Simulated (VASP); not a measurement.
# ZnSe in VASP: a series of runs

Runs on ZnSe. Level: PBEsol. Tasks: single point.

Program: VASP 6.6.1. These are calculated values, not measurements. Logs are shortened: lines on timing, memory, paths and dates and some standing lists are left out, and cuts for length are marked.

**1. The cell of the first run**

The cell holds a wire or tube with vacuum around it, 16 atoms: a = 13.600 Å, b = 13.300 Å, c = 9.463 Å, α = 90.00°, β = 90.00°, γ = 90.00°.

**2. Single point, PBEsol, collinear spin**

File INCAR:

```
SYSTEM = ZnSe
PREC     = Accurate       ! precision mode
ENCUT    = 520            ! plane-wave cutoff, eV
EDIFF    = 1E-7           ! SCF threshold, eV
ISMEAR   = 0              ! smearing method
SIGMA    = 0.05           ! smearing width, eV
LREAL    = Auto         
LASPH    = .TRUE.         ! aspherical terms in the spheres
NELM     = 150            ! most SCF steps
ALGO     = Normal         ! electronic algorithm
ISIF     = 2              ! what is computed and relaxed
LWAVE    = .FALSE.        ! write WAVECAR
LCHARG   = .FALSE.        ! write CHGCAR
ISPIN    = 2              ! spin polarisation
MAGMOM   = 0.3 0.3 0.3 0.3 0.3 0.3 0.3 0.3 0.3 0.3 0.3 0.3 0.3 0.3 0.3 0.3 ! initial moments
LORBIT   = 11             ! projections on sites
GGA      = PS             ! functional
NBANDS   = 90             ! bands
LUSENCCL = .FALSE.
```

File KPOINTS:

```
regular mesh
0
G
  1 1 4
  0 0 0
```

File POSCAR:

```
ZnSe
1.0
   13.6000000000      0.0000000000      0.0000000000
    0.0000000000     13.3000000000      0.0000000000
    0.0000000000      0.0000000000      9.4631074913
Zn Se
8 8
Direct
    0.5995235751      0.5000000000     -0.0018125116
    0.4140838300      0.5000000000      0.3251815130
    0.4801288845      0.3346882613     -0.0193365120
    0.5499085170      0.3413975525      0.2752108301
    0.4825866287      0.6334377056      0.6814259845
    0.4801288845      0.6653117387     -0.0193365120
    0.5499085170      0.6586024475      0.2752108301
    0.4825866287      0.3665622944      0.6814259845
    0.6482210621      0.6669354687      0.0825079397
    0.4264234084      0.3404790503      0.4369803865
    0.4047075910      0.7565289794      0.8102428074
    0.6482210621      0.3330645313      0.0825079397
    0.4264234084      0.6595209497      0.4369803865
    0.4047075910      0.2434710206      0.8102428074
    0.4092035587      0.5000000000      0.0724914487
    0.5932368530      0.5000000000      0.7367433443
```

Potentials or basis: VASP PAW PBE potentials, release 64 (Zn, Se).

Run with:

```sh
> cat potpaw_PBE.64/Zn/POTCAR potpaw_PBE.64/Se/POTCAR > POTCAR
> mpirun -np 1 vasp_std > vasp.out
```

OUTCAR:

```text
SYSTEM = ZnSe
   PREC = Accurate
   ENCUT = 520
   EDIFF = 1E-7
   ISMEAR = 0
   LREAL = Auto
   LASPH = .TRUE.
   NELM = 150
   ISIF = 2
   ISPIN = 2
   LORBIT = 11
   GGA = PS

 ion  position               nearest neighbor table
   1  0.600  0.500  0.998-   9 2.45  12 2.45  16 2.48  15 2.68   3 2.74   6 2.74
   2  0.414  0.500  0.325-  10 2.38  13 2.38  15 2.39   7 2.84   4 2.84
   3  0.480  0.335  0.981-  14 2.26  12 2.48  15 2.55   1 2.74   8 2.86   4 2.95
   4  0.550  0.341  0.275-  12 2.26  10 2.27   2 2.84   3 2.95
   5  0.483  0.633  0.681-  11 2.30  16 2.38  13 2.46   6 2.86
   6  0.480  0.665  0.981-  11 2.26   9 2.48  15 2.55   1 2.74   5 2.86   7 2.95
   7  0.550  0.659  0.275-   9 2.26  13 2.27   2 2.84   6 2.95
   8  0.483  0.367  0.681-  14 2.30  16 2.38  10 2.46   3 2.86
   9  0.648  0.667  0.083-   7 2.26   1 2.45   6 2.48
  10  0.426  0.340  0.437-   4 2.27   2 2.38   8 2.46
  11  0.405  0.757  0.810-   6 2.26   5 2.30
  12  0.648  0.333  0.083-   4 2.26   1 2.45   3 2.48
  13  0.426  0.660  0.437-   7 2.27   2 2.38   5 2.46
  14  0.405  0.243  0.810-   3 2.26   8 2.30
  15  0.409  0.500  0.072-   2 2.39   3 2.55   6 2.55   1 2.68
  16  0.593  0.500  0.737-   5 2.38   8 2.38   1 2.48

  LATTYP: Found a simple orthorhombic cell.
 ALAT       =     9.4631074913
 B/A-ratio  =     1.4054579864
 C/A-ratio  =     1.4371600463

  Lattice vectors:

 A1 = (   0.0000000000,   0.0000000000,  -9.4631074913)
 A2 = (   0.0000000000,  13.3000000000,   0.0000000000)
 A3 = (  13.6000000000,   0.0000000000,   0.0000000000)

Analysis of symmetry for initial positions (statically):
=====================================================================
 Subroutine PRICEL returns:
 Original cell was already a primitive cell.

 Routine SETGRP: Setting up the symmetry group for a
 simple orthorhombic supercell.

 Subroutine GETGRP returns: Found  2 space group operations
 (whereof  2 operations were pure point group operations)
 out of a pool of  8 trial point group operations.

The static configuration has the point symmetry C_1h.

Analysis of symmetry for dynamics (positions and initial velocities):
=====================================================================
 Subroutine PRICEL returns:
 Original cell was already a primitive cell.

 Routine SETGRP: Setting up the symmetry group for a
 simple orthorhombic supercell.

 Subroutine GETGRP returns: Found  2 space group operations
 (whereof  2 operations were pure point group operations)
 out of a pool of  8 trial point group operations.

The dynamic configuration has the point symmetry C_1h.

Analysis of structural, dynamic, and magnetic symmetry:
=====================================================================
 Subroutine PRICEL returns:
 Original cell was already a primitive cell.

 Routine SETGRP: Setting up the symmetry group for a
 simple orthorhombic supercell.

 Subroutine GETGRP returns: Found  2 space group operations
 (whereof  2 operations were pure point group operations)
 out of a pool of  8 trial point group operations.

The overall configuration has the point symmetry C_1h.

 Subroutine INISYM returns: Found  2 space group operations
 (whereof  2 operations are pure point group operations),
 and found     1 'primitive' translations

----------------------------------------------------------------------------------------

                                     Primitive cell

  volume of cell :    1711.6869

  direct lattice vectors                    reciprocal lattice vectors
    13.600000000  0.000000000  0.000000000     0.073529412  0.000000000  0.000000000
     0.000000000 13.300000000  0.000000000     0.000000000  0.075187970  0.000000000
     0.000000000  0.000000000  9.463107491     0.000000000  0.000000000  0.105673533

  length of vectors
    13.600000000 13.300000000  9.463107491     0.073529412  0.075187970  0.105673533

  position of ions in fractional coordinates (direct lattice)
     0.599523575  0.500000000  0.998187488
     0.414083830  0.500000000  0.325181513
     0.480128884  0.334688261  0.980663488
[... 66 lines left out ...]
   total plane-waves  NPLWV = 756000
   dimension x,y,z NGX =   108 NGY =  100 NGZ =   70
   dimension x,y,z NGXF=   216 NGYF=  200 NGZF=  140
   ions per type =               8   8
   NGX,Y,Z   is equivalent  to a cutoff of  13.20, 12.50, 12.30 a.u.
   NGXF,Y,Z  is equivalent  to a cutoff of  26.40, 25.00, 24.59 a.u.
 SYSTEM =  ZnSe
   PREC   = accura    normal or accurate (medium, high low for compatibility)
   ISTART =      0    job   : 0-new  1-cont  2-samecut
   ICHARG =      2    charge: 1-file 2-atom 10-const
   ISPIN  =      2    spin polarized calculation?
   LNONCOLLINEAR =      F non collinear calculations
   LSORBIT =      F    spin-orbit coupling
   LASPH  =      T    aspherical Exc in radial PAW
   ENCUT  =  520.0 eV  38.22 Ry    6.18 a.u.  25.29 24.73 17.60*2*pi/ulx,y,z
   NELM   =    150;   NELMIN=  2; NELMDL= -5     # of ELM steps
   EDIFF  = 0.1E-06   stopping-criterion for ELM
   LREAL  =      T    real-space projection
   EDIFFG = 0.1E-05   stopping-criterion for IOM
   NSW    =      0    number of steps for IOM
   IBRION =     -1    ionic relax: 0-MD 1-quasi-New 2-CG
   NFREE  =      0    steps in history (QN), initial steepest desc. (CG)
   ISIF   =      2    stress and relaxation
   ISYM   =      2    0-nonsym 1-usesym 2-fastsym
   POTIM  = 0.5000    time-step for ionic-motion
   TEBEG  =    0.0;   TEEND  =   0.0 temperature during run
   PSTRESS=    0.0 pullay stress
   NELECT =     144.0000    total number of electrons
   NUPDOWN=      -1.0000    fix difference up-down
   EMIN   =  10.00;   EMAX   =-10.00  energy-range for DOS
   EFERMI =   0.00;   METHOD = LEGACY
   ISMEAR =     0;   SIGMA  =   0.05  broadening in eV -4-tet -1-fermi 0-gaus
   EFERMI_NEDOS =   21; number of points for ismear=-14 and -15
   IALGO  =     38    algorithm
   IMIX   =      4    mixing-type and parameters
     AMIX     =   0.40;   BMIX     =  1.00
     AMIX_MAG =   1.60;   BMIX_MAG =  1.00
  volume/ion in A,a.u.               =     106.98       721.94
  Fermi-wavevector in a.u.,A,eV,Ry     =   0.717333  1.355563  7.001107  0.514567
  Thomas-Fermi vector in A             =   1.805986
   LORBIT       =     11    0 simple, 1 ext, 2 COOP (PROOUT), +10 PAW based schemes
   GGA     = PS    functional components
   LHFCALC =     F    Hartree Fock is set to
   AEXX    =    0.0000 exact exchange contribution
   IVDW    =     0    specifies the selected vdW correction
   LEPSILON=     F    determine dielectric tensor
   LRPA    =     F    only Hartree local field effects (RPA)
 spin polarized calculation
 Gauss-broadening in eV      SIGMA  =   0.05
  energy-cutoff  :      520.00
  volume of cell :     1711.69
 maximum number of plane-waves:     46193
 NGX is ok and might be reduce to   108

 number of electron     143.9999993 magnetization       0.0002434

 number of electron     143.9999993 magnetization      -0.0000040

 Free energy of the ion-electron system (eV)
  ---------------------------------------------------
  ext. energy  EPLUGINS =         0.00000000
  ---------------------------------------------------
  free energy    TOTEN  =       -47.51350522 eV

  energy without entropy =      -47.51350522  energy(sigma->0) =      -47.51350522

 E-fermi :  -3.6814     XC(G=0):  -2.8622

 val. band max:       -3.9200429099   @ k =   0.0000   0.0000   0.5000
 cond. band min:      -1.8930404818   @ k =   0.0000   0.0000   0.0000
 fundamental gap:      2.0270024281
 Fermi energy:        -3.6814244797

 spin component 1

 k-point     1 :       0.0000    0.0000    0.0000
  band No.  band energies     occupation
      1     -17.1779      1.00000
      2     -16.9191      1.00000
      3     -16.7660      1.00000
      4     -16.5999      1.00000
      5     -16.3822      1.00000
      6     -16.3059      1.00000
[... 250 lines left out ...]
     83       0.0645      0.00000
     84       0.2540      0.00000
 Fermi energy:        -3.6814244797

 spin component 2

 k-point     1 :       0.0000    0.0000    0.0000
  band No.  band energies     occupation
      1     -17.1779      1.00000
      2     -16.9191      1.00000
      3     -16.7660      1.00000
      4     -16.5999      1.00000
      5     -16.3822      1.00000
      6     -16.3059      1.00000
[... 250 lines left out ...]
     83       0.0645      0.00000
     84       0.2540      0.00000
 [bands above 84 left out]

------------------------ aborting loop because EDIFF is reached ----------------------------------------

  FORCE on cell =-STRESS in cart. coord.  units (eV):
  Direction    XX          YY          ZZ          XY          YZ          ZX
  --------------------------------------------------------------------------------------
  -------------------------------------------------------------------------------------
  Total        0.5056056      0.5914821      0.7047238      0.0000000      0.0000000     -0.0955253
  in kB        0.4732582      0.5536405      0.6596373      0.0000000      0.0000000     -0.0894138
  external PRESSURE =       0.5621787 kB  Pullay stress =       0.0000000 kB

 VOLUME and BASIS-vectors are now :
 -----------------------------------------------------------------------------
  energy-cutoff  :      520.00
  volume of cell :     1711.69
      direct lattice vectors                 reciprocal lattice vectors
    13.600000000  0.000000000  0.000000000     0.073529412  0.000000000  0.000000000
     0.000000000 13.300000000  0.000000000     0.000000000  0.075187970  0.000000000
     0.000000000  0.000000000  9.463107491     0.000000000  0.000000000  0.105673533

 POSITION                                       TOTAL-FORCE (eV/Angst)
 -----------------------------------------------------------------------------------
      8.15352      6.65000      9.44596        -0.002439      0.000000     -0.000252
      5.63154      6.65000      3.07723        -0.005120      0.000000      0.000037
      6.52975      4.45135      9.28012        -0.000015      0.007567      0.016423
      7.47876      4.54059      2.60435         0.016755     -0.002301      0.009333
      6.56318      8.42472      6.44841         0.004267      0.000027      0.003627
      6.52975      8.84865      9.28012        -0.000015     -0.007567      0.016423
[... 8 lines left out ...]
      5.56517      6.65000      0.68599        -0.035628      0.000000     -0.014007
      8.06802      6.65000      6.97188         0.033199      0.000000     -0.016824
 -----------------------------------------------------------------------------------
    total drift:                               -0.008143     -0.000000     -0.038850

  FREE ENERGIE OF THE ION-ELECTRON SYSTEM (eV)
  ---------------------------------------------------
  free  energy   TOTEN  =       -47.5135052185 eV

  energy  without entropy=      -47.5135052185  energy(sigma->0) =      -47.51350522

 total charge

# of ion       s       p       d       tot
------------------------------------------
    1        0.539   0.449   9.783  10.771
    2        0.584   0.454   9.775  10.812
    3        0.597   0.420   9.777  10.794
    4        0.646   0.395   9.760  10.801
    5        0.588   0.440   9.772  10.800
    6        0.597   0.420   9.777  10.794
[... 8 lines left out ...]
   15        1.461   2.351   0.028   3.840
   16        1.453   2.366   0.028   3.848
--------------------------------------------------
tot         16.495  22.245  78.423 117.164

 magnetization (x)

# of ion       s       p       d       tot
------------------------------------------
    1        0.000   0.000  -0.000   0.000
    2        0.000   0.000  -0.000   0.000
    3        0.000   0.000   0.000   0.000
    4        0.000  -0.000   0.000   0.000
    5       -0.000  -0.000   0.000   0.000
    6        0.000   0.000   0.000   0.000
[... 8 lines left out ...]
   15       -0.000   0.000  -0.000   0.000
   16        0.000   0.000  -0.000   0.000
--------------------------------------------------
tot          0.000   0.000   0.000   0.000
```

Wall time 3.2 min (1 × NVIDIA H100 80GB with 1 thread of AMD EPYC 7R13 (Zen 3), shared host); peak memory 2.5 GiB.

Results:

```yaml
Free_energy: -47.5135 eV
Largest_force: 0.066 eV/Å
Band_gap_on_the_k_mesh: 2.03 eV (least direct gap 2.06 eV)
Net_moment: 0.00 μB per cell
Valence_electrons_inside_the_program's_atomic_spheres: Zn 10.77, 10.81, 10.79, 10.80 (each value once); Se 3.85, 3.86, 3.84 (each value once)
```

Forces in eV/Å, atoms in the order of the input:
```
Zn  -0.002  0.000  0.000
Zn  -0.005  0.000  0.000
Zn   0.000  0.008  0.016
Zn   0.017 -0.002  0.009
Zn   0.004  0.000  0.004
Zn   0.000 -0.008  0.016
Zn   0.017  0.002  0.009
Zn   0.004  0.000  0.004
Se   0.058  0.018 -0.024
Se  -0.046 -0.032  0.018
Se  -0.028  0.045 -0.008
Se   0.058 -0.018 -0.024
Se  -0.046  0.032  0.018
Se  -0.028 -0.045 -0.008
Se  -0.036  0.000 -0.014
Se   0.033  0.000 -0.017
```

Levels at points of the mesh, in eV from the valence-band top:
Spin up:
| k point | band 70 | band 71 | band 72 | band 73 | band 74 | band 75 |
| --- | --- | --- | --- | --- | --- | --- |
| (0.00, 0.00, 0.00) | -0.68 | -0.19 | -0.03 | 2.03 | 2.18 | 2.33 |
| (0.00, 0.00, 0.50) | -0.76 | -0.17 | 0.00 | 2.09 | 2.44 | 2.61 |
Spin down:
```csv
k point,band 68,band 69,band 70,band 71,band 72,band 73,band 74,band 75,band 76,band 77
"(0.00, 0.00, 0.00)",-1.01,-0.99,-0.68,-0.19,-0.03,2.03,2.18,2.33,2.69,2.90
"(0.00, 0.00, 0.50)",-1.03,-0.92,-0.76,-0.17,0.00,2.09,2.44,2.61,2.85,3.04
```

Caveat: the PAW data sets were made with another functional, which shifts forces and pressure a little.

**3. Single point, PBEsol, collinear spin**

This run uses another cell than the first one.

File INCAR:

```
SYSTEM = ZnSe
PREC = Accurate
ENCUT = 520
EDIFF = 1E-6
ISMEAR = 0
SIGMA = 0.05
LREAL = Auto
LASPH = .TRUE.
NELM = 150
ALGO = Normal
ISIF = 2
LWAVE = .FALSE.
LCHARG = .TRUE.
ISPIN = 2
MAGMOM = 0.3 0.3 0.3 0.3 0.3 0.3 0.3 0.3 0.3 0.3 0.3 0.3 0.3 0.3 0.3 0.3
LORBIT = 11
GGA = PS
LELF = .TRUE.
LVHAR = .TRUE.
NBANDS = 90
LUSENCCL = .FALSE.
```

KPOINTS is that of step 2.

File POSCAR:

```
ZnSe
1.0
   13.6000000000      0.0000000000      0.0000000000
    0.0000000000     13.3000000000      0.0000000000
    0.0000000000      0.0000000000      9.7569894933
Zn Se
8 8
Direct
    0.5845494293      0.5000000000      0.0000000000
    0.4154505707      0.5000000000      0.3333333333
    0.3309011413      0.3502528466      0.0000000000
    0.6690988587      0.3502528466      0.3333333333
    0.5000000000      0.6497471534      0.6666666667
    0.3309011413      0.6497471534      0.0000000000
    0.6690988587      0.6497471534      0.3333333333
    0.5000000000      0.3502528466      0.6666666667
    0.6690988587      0.6497471534      0.0833333333
    0.5000000000      0.3502528466      0.4166666667
    0.3309011413      0.6497471534      0.7500000000
    0.6690988587      0.3502528466      0.0833333333
    0.5000000000      0.6497471534      0.4166666667
    0.3309011413      0.3502528466      0.7500000000
    0.4154505707      0.5000000000      0.0833333333
    0.5845494293      0.5000000000      0.7500000000
```

Potentials or basis: VASP PAW PBE potentials, release 64 (Zn, Se).

Run with:

```sh
> cat potpaw_PBE.64/Zn/POTCAR potpaw_PBE.64/Se/POTCAR > POTCAR
> mpirun -np 1 vasp_std > vasp.out
```

Wall time 4.4 min (1 × NVIDIA H100 80GB with 1 thread of AMD EPYC 7R13 (Zen 3), shared host); peak memory 2.6 GiB.

Results (log left out):

```
Free energy                                           : -40.1491 eV
Largest force                                         : 2.104 eV/Å
Band gap on the k mesh                                : 0.27 eV
Net moment                                            : 0.00 μB per cell
Valence electrons inside the program's atomic spheres : Zn 10.79, 10.70, 10.62 (each value once); Se 3.77, 3.83, 3.76, 3.84 (each value once)
```

Forces in eV/Å, atoms in the order of the input:
```
Zn   1.157  0.000  0.196
Zn   1.495  0.000  0.009
Zn   0.547  0.562 -1.790
Zn  -1.221  0.421 -1.661
Zn  -1.022 -1.097  0.100
Zn   0.547 -0.562 -1.790
Zn  -1.221 -0.421 -1.661
Zn  -1.022  1.097  0.100
Se   0.186  0.262  0.921
Se   0.201 -0.671  0.481
Se   0.174  0.776  1.092
Se   0.186 -0.262  0.921
Se   0.201  0.671  0.481
Se   0.174 -0.776  1.092
Se  -1.079  0.000  1.123
Se   0.698  0.000  0.385
```

Levels at points of the mesh, in eV from the valence-band top:
Spin up:
```
           k point  band 69  band 70  band 71  band 72  band 73  band 74  band 75  band 76
(0.00, 0.00, 0.00)    -0.53    -0.31    -0.15     0.00     0.27     0.63     0.90     0.98
(0.00, 0.00, 0.50)    -0.44    -0.31    -0.12     0.00     0.41     0.52     0.83     1.05
```
Spin down:
| k point | band 69 | band 70 | band 71 | band 72 | band 73 | band 74 | band 75 | band 76 |
| --- | --- | --- | --- | --- | --- | --- | --- | --- |
| (0.00, 0.00, 0.00) | -0.53 | -0.31 | -0.15 | 0.00 | 0.27 | 0.63 | 0.90 | 0.98 |
| (0.00, 0.00, 0.50) | -0.44 | -0.31 | -0.12 | 0.00 | 0.41 | 0.52 | 0.83 | 1.05 |

Caveat: semilocal functionals underestimate gaps, and a narrow one can read as zero; the PAW data sets were made with another functional, which shifts forces and pressure a little.
